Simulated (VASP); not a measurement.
# K (Im-3m) in VASP: a series of runs

The runs below take K through single point, with PBE.

Everything below comes from runs of VASP 6.6.1. Logs are shortened: lines on timing, memory, paths and dates and some standing lists are left out, and cuts for length are marked.

## Step 1: The cell of the first run

It takes space group Im-3m (No. 229, cubic). The conventional cell has a = 5.249 Å, b = 5.249 Å, c = 5.249 Å, α = 90.00°, β = 90.00°, γ = 90.00°.

## Step 2: Single point, PBE

INCAR

```
SYSTEM = K
PREC = Accurate ; ENCUT = 520
EDIFF = 1E-6 ; ISMEAR = -1
SIGMA = 0.06122561905347299 ; LREAL = .FALSE.
LASPH = .TRUE. ; NELM = 80
ALGO = Normal ; ISIF = 2
LWAVE = .FALSE. ; LCHARG = .FALSE.
GGA = PE ; NBANDS = 10
```

KPOINTS

```
Automatic mesh
0
G
  29 29 29
  0 0 0
```

POSCAR

```
K
1.0
   -2.6247271490      2.6247271490      2.6247271490
    2.6247271490     -2.6247271490      2.6247271490
    2.6247271490      2.6247271490     -2.6247271490
K
1
Direct
    0.0000000000      0.0000000000      0.0000000000
```

Potentials or basis: VASP PAW PBE potentials, release 64 (K_sv).

Launch:

```sh
$ cat potpaw_PBE.64/K_sv/POTCAR > POTCAR
$ mpirun -np 1 vasp_std > vasp.out
```

OUTCAR:

```text
SYSTEM = K
   PREC = Accurate
   ENCUT = 520
   EDIFF = 1E-6
   ISMEAR = -1
   LREAL = .FALSE.
   LASPH = .TRUE.
   NELM = 80
   ISIF = 2
   GGA = PE

 ion  position               nearest neighbor table
   1  0.000  0.000  0.000-

  LATTYP: Found a body centered cubic cell.
 ALAT       =     5.2494542980

  Lattice vectors:

 A1 = (  -2.6247271490,   2.6247271490,   2.6247271490)
 A2 = (   2.6247271490,  -2.6247271490,   2.6247271490)
 A3 = (   2.6247271490,   2.6247271490,  -2.6247271490)

Analysis of symmetry for initial positions (statically):
=====================================================================
 Subroutine PRICEL returns:
 Original cell was already a primitive cell.

 Routine SETGRP: Setting up the symmetry group for a
 body centered cubic supercell.

 Subroutine GETGRP returns: Found 48 space group operations
 (whereof 48 operations were pure point group operations)
 out of a pool of 48 trial point group operations.

The static configuration has the point symmetry O_h .

Analysis of symmetry for dynamics (positions and initial velocities):
=====================================================================
 Subroutine PRICEL returns:
 Original cell was already a primitive cell.

 Routine SETGRP: Setting up the symmetry group for a
 body centered cubic supercell.

 Subroutine GETGRP returns: Found 48 space group operations
 (whereof 48 operations were pure point group operations)
 out of a pool of 48 trial point group operations.

The dynamic configuration has the point symmetry O_h .

 Subroutine INISYM returns: Found 48 space group operations
 (whereof 48 operations are pure point group operations),
 and found     1 'primitive' translations

----------------------------------------------------------------------------------------

                                     Primitive cell

  volume of cell :      72.3290

  direct lattice vectors                    reciprocal lattice vectors
    -2.624727149  2.624727149  2.624727149     0.000000000  0.190495991  0.190495991
     2.624727149 -2.624727149  2.624727149     0.190495991  0.000000000  0.190495991
     2.624727149  2.624727149 -2.624727149     0.190495991  0.190495991  0.000000000

  length of vectors
     4.546160778  4.546160778  4.546160778     0.269402014  0.269402014  0.269402014
[... 75 lines left out ...]
   LSORBIT =      F    spin-orbit coupling
   LASPH  =      T    aspherical Exc in radial PAW
   ENCUT  =  520.0 eV  38.22 Ry    6.18 a.u.   8.45  8.45  8.45*2*pi/ulx,y,z
   NELM   =     80;   NELMIN=  2; NELMDL= -5     # of ELM steps
   EDIFF  = 0.1E-05   stopping-criterion for ELM
   LREAL  =      F    real-space projection
   EDIFFG = 0.1E-04   stopping-criterion for IOM
   NSW    =      0    number of steps for IOM
   IBRION =     -1    ionic relax: 0-MD 1-quasi-New 2-CG
   NFREE  =      0    steps in history (QN), initial steepest desc. (CG)
   ISIF   =      2    stress and relaxation
   ISYM   =      2    0-nonsym 1-usesym 2-fastsym
   POTIM  = 0.5000    time-step for ionic-motion
   TEBEG  =    0.0;   TEEND  =   0.0 temperature during run
   PSTRESS=    0.0 pullay stress
   NELECT =       9.0000    total number of electrons
   NUPDOWN=      -1.0000    fix difference up-down
   EMIN   =  10.00;   EMAX   =-10.00  energy-range for DOS
   EFERMI =   0.00;   METHOD = LEGACY
   ISMEAR =    -1;   SIGMA  =   0.06  broadening in eV -4-tet -1-fermi 0-gaus
   EFERMI_NEDOS =   21; number of points for ismear=-14 and -15
   IALGO  =     38    algorithm
   IMIX   =      4    mixing-type and parameters
     AMIX     =   0.40;   BMIX     =  1.00
     AMIX_MAG =   1.60;   BMIX_MAG =  1.00
  volume/ion in A,a.u.               =      72.33       488.10
  Fermi-wavevector in a.u.,A,eV,Ry     =   0.817306  1.544485  9.088550  0.667990
  Thomas-Fermi vector in A             =   1.927730
   LORBIT       =      0    0 simple, 1 ext, 2 COOP (PROOUT), +10 PAW based schemes
   GGA     = PE    functional components
   LHFCALC =     F    Hartree Fock is set to
   AEXX    =    0.0000 exact exchange contribution
   IVDW    =     0    specifies the selected vdW correction
   LEPSILON=     F    determine dielectric tensor
   LRPA    =     F    only Hartree local field effects (RPA)
 non-spin polarized calculation
  energy-cutoff  :      520.00
  volume of cell :       72.33
 maximum number of plane-waves:      1966
 NGX is ok and might be reduce to    36

 number of electron       9.0000001 magnetization

 Free energy of the ion-electron system (eV)
  ---------------------------------------------------
  ext. energy  EPLUGINS =         0.00000000
  ---------------------------------------------------
  free energy    TOTEN  =        -1.05171733 eV

  energy without entropy =       -1.04218998  energy(sigma->0) =       -1.04695366

 E-fermi :  -0.0741     XC(G=0):  -5.6917

 val. band max:       -0.0808833428   @ k =  -0.3448   0.4828   0.0345
 cond. band min:      -0.0740996152   @ k =  -0.3103   0.3103   0.3103
 fundamental gap:      0.0067837276
 Fermi energy:        -0.0741257199

 k-point     1 :       0.0000    0.0000    0.0000
  band No.  band energies     occupation
      1     -32.2047      2.00000
      2     -15.6531      2.00000
      3     -15.6531      2.00000
      4     -15.6531      2.00000
      5      -2.2630      2.00000
      6       4.2281      0.00000
      7       4.2281      0.00000
      8       4.2281      0.00000
      9       5.1477      0.00000
     10       5.1477      0.00000
[... 287 lines left out ...]
 k-point    24 :       0.3103    0.0345    0.0000
  band No.  band energies     occupation
      1     -32.2014      2.00000
      2     -15.7059      2.00000
      3     -15.6709      2.00000
      4     -15.6534      2.00000
      5      -0.9730      2.00000
      6       2.1414      0.00000
      7       3.2954      0.00000
      8       4.9371      0.00000
      9       5.2457      0.00000
     10       5.2832      0.00000

 [... further k-points ...]
[... 5 lines left out ...]
  --------------------------------------------------------------------------------------
  -------------------------------------------------------------------------------------
  Total        0.0284592      0.0284592      0.0284592     -0.0000000     -0.0000000      0.0000000
  in kB        0.6304072      0.6304072      0.6304072     -0.0000000     -0.0000000      0.0000000
  external PRESSURE =       0.6304072 kB  Pullay stress =       0.0000000 kB

 VOLUME and BASIS-vectors are now :
 -----------------------------------------------------------------------------
  energy-cutoff  :      520.00
  volume of cell :       72.33
      direct lattice vectors                 reciprocal lattice vectors
    -2.624727149  2.624727149  2.624727149     0.000000000  0.190495991  0.190495991
     2.624727149 -2.624727149  2.624727149     0.190495991  0.000000000  0.190495991
     2.624727149  2.624727149 -2.624727149     0.190495991  0.190495991  0.000000000

 POSITION                                       TOTAL-FORCE (eV/Angst)
 -----------------------------------------------------------------------------------
      0.00000      0.00000      0.00000        -0.000000      0.000000      0.000000
 -----------------------------------------------------------------------------------
    total drift:                               -0.000000      0.000000      0.000000

  FREE ENERGIE OF THE ION-ELECTRON SYSTEM (eV)
  ---------------------------------------------------
  free  energy   TOTEN  =        -1.0517173336 eV

  energy  without entropy=       -1.0421899765  energy(sigma->0) =       -1.04695366
```

Wall time 2.3 min (1 thread of Intel Xeon 6975P-C (Granite Rapids), shared host); peak memory 0.55 GiB.

Results:

| Property | Result |
| --- | --- |
| Free energy | -1.0517 eV |
| Pressure | 0.1 GPa |
| Band gap on the k mesh | zero (an odd number of electrons rules out a gap without spin polarisation) |

## Step 3: Single point, PBE

This run uses another cell than the first one, of 73.81 Å³/atom.

INCAR

```
PREC = Accurate
ENCUT = 520
EDIFF = 1E-6
ISMEAR = -1
SIGMA = 0.06122561905347299
LREAL = F
LASPH = T
NELM = 100
ALGO = Normal
ISIF = 2
LWAVE = F
LCHARG = T
GGA = PE
LELF = T
LVHAR = T
NBANDS = 10
```

KPOINTS

```
regular mesh
0
Gamma
  29 29 29
```

POSCAR

```
K
1.0
   -2.6424623299      2.6424623299      2.6424623299
    2.6424623299     -2.6424623299      2.6424623299
    2.6424623299      2.6424623299     -2.6424623299
K
1
Direct
    0.0000000000      0.0000000000      0.0000000000
```

Potentials or basis: VASP PAW PBE potentials, release 64 (K_sv).

Launch:

```sh
$ cat potpaw_PBE.64/K_sv/POTCAR > POTCAR
$ mpirun -np 1 vasp_std > vasp.out
```

It took 2.2 min on 1 thread of Intel Xeon 6975P-C (Granite Rapids), shared host; peak memory 0.57 GiB.

It converged, with:

- Free energy: -1.0521 eV
- Pressure: 0.0 GPa
- Band gap on the k mesh: zero (an odd number of electrons rules out a gap without spin polarisation)

Levels at points of the mesh, in eV from the Fermi level:
```csv
k point,band 1,band 2,band 3,band 4,band 5,band 6,band 7,band 8
"(0.00, 0.00, 0.00)",-32.14,-15.59,-15.59,-15.59,-2.16,4.28,4.28,4.28
```
